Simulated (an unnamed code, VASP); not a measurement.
**Two plane-wave programs on RbNbP2**

File INCAR:

```
SYSTEM = RbNbP2
  PREC = Accurate
  ENCUT = 600
  EDIFF = 1E-6
  ISMEAR = 0
  SIGMA = 0.1
  LREAL = .FALSE.
  LASPH = .TRUE.
  NELM = 100
  ALGO = Normal
  ISIF = 3
  LWAVE = .FALSE.
  LCHARG = .FALSE.
  GGA = PE
  IBRION = 2
  NSW = 90
  EDIFFG = -0.04
```

The input KPOINTS:

```
Automatic mesh
0
G
  6 6 2
  0 0 0
```

POSCAR

```
RbNbP2
1.0
    4.7816684400      0.0000000000      0.0000000000
   -2.3908342200      4.1410463400      0.0000000000
    0.0000000000      0.0000000000      7.4911304300
Rb Nb P
1 1 2
Direct
    0.0000000000      0.0000000000      0.0000000000
    0.0000000000      0.0000000000      0.5000000000
    0.3333333300      0.6666666700      0.6219730000
    0.6666666700      0.3333333300      0.3780270000
```

Input for the unnamed code:

```yaml
crystal:
  lattice:
    - [4.78166844, 0.0, 0.0]
    - [-2.39083422, 4.14104634, 0.0]
    - [0.0, 0.0, 7.49113043]
  atoms:
    - { symbol: Rb, position: [0.0, 0.0, 0.0] }
    - { symbol: Nb, position: [0.0, 0.0, 0.5] }
    - { symbol: P, position: [0.33333333, 0.66666667, 0.621973] }
    - { symbol: P, position: [0.66666667, 0.33333333, 0.378027] }
basis:
  ecutwfc: 420
kpoints:
  mp_grid: { grid: [6, 6, 2] }
hamiltonian:
  xc: pbe
scf:
  occupations: { method: gaussian, width: 0.1 }
  lower_state_search: "off"
output:
  forces: true
  stress: true
  eigenvalues: true
relax:
  adjacent_minimum: "off"
  f_tol: 0.04
  max_steps: 70
  cell: { stress_tol: 0.4 }
```

Alike in both runs: task relaxation of cell and atoms; functional PBE; k mesh 6 × 6 × 2; occupations gaussian, width 0.1 eV; no spin polarisation.

|  | VASP | unnamed code |
| --- | --- | --- |
| version | VASP 6.6.1 | unnamed code |
| potentials or method | VASP PAW PBE potentials, release 64 (Rb_sv, Nb_sv, P) | scalar-relativistic, plane waves, PAW |
| plane-wave cutoff (eV) | 600 | 420 |
| valence electrons in the cell | 32 | 32 |

|  | VASP | unnamed code | unnamed code less VASP |
| --- | --- | --- | --- |
| gap on the k mesh at the Fermi level, each at its own relaxed structure (eV) | none | none | - |
| relaxed volume (Å³/atom) | 23.29 | 23.24 | -0.048 |
| relaxed length of the cell vector where the two differ most in proportion (Å) | 3.622 | 3.616 | -0.0059 |

A gap of «none» marks a metal or a gap that the smearing closes.

The k mesh is coarse, so the values compare programs but aren't converged. Noted on VASP's run: the volume moved by over 15 %.

How long it took:

- unnamed code: 30 s of wall time on 1 thread of an Arm Neoverse V1, started by `dft run input.yaml --threads 1 --pin off --max-ram 2048MiB --backend cpu --events-out ev --progress --plain --runs-dir out`.

Each time is that of a single run on a shared host, so it is rough. The unnamed code's time covers its whole relaxation, of 10 steps. The unnamed code was a development build.
